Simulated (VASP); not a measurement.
A run of VASP 6.6.1 is set up as follows.

File INCAR:

```
SYSTEM = LiFeN
PREC = Accurate
ENCUT = 750
EDIFF = 1E-6
ISMEAR = 0
SIGMA = 0.1
LREAL = .False.
LASPH = .True.
NELM = 200
ALGO = Normal
ISIF = 2
LWAVE = .False.
LCHARG = .False.
ISPIN = 2
MAGMOM = 0 2 0
LORBIT = 11
LMAXMIX = 4
GGA = B5
ALDAX = 1.0
AGGAX = 1.0
AGGAC = 1.0
ALDAC = 0.0
NBANDS = 19
GGA_COMPAT = .False.
```

File KPOINTS:

```
regular mesh
0
Gamma
  3 3 1
  0 0 0
```

The input POSCAR:

```
LiFeN
1.0
    3.1006003459      0.0000000000      0.0000000000
   -1.5503001730      2.6851986665      0.0000000000
    0.0000000000      0.0000000000      4.1453390000
Li Fe N
1 1 1
Direct
    0.3333333333      0.6666666667      0.0000000000
    0.6666666667      0.3333333333      0.5000000000
    0.3333333333      0.6666666667      0.5000000000
```

Potentials or basis: VASP PAW PBE potentials, release 64 (Li_sv, Fe, N).

Launch:

```console
$ cat potpaw_PBE.64/Li_sv/POTCAR potpaw_PBE.64/Fe/POTCAR potpaw_PBE.64/N/POTCAR > POTCAR
$ mpirun -np 1 vasp_std > vasp.out
```

(1) Predict the pressure.

(2) Estimate the net moment.

(3) Predict the site moments.

## Answers

(1) 4.0 GPa.

(2) 1.33 μB per cell.

(3) Li +0.00; Fe +1.24; N +0.04 μB.

Caveat: the k points lie up to 1.52 Å⁻¹ apart, too coarse for converged energies, forces and pressures; the PAW data sets were made with another functional, which shifts forces and pressure a little; a cell with one magnetic atom can't hold antiferromagnetic order, which such compounds often take.

The BLYP single point behind this (3 atoms in its input) needed 35 s of wall time on one MPI rank of Intel Xeon 8481C. The host was shared with other jobs.
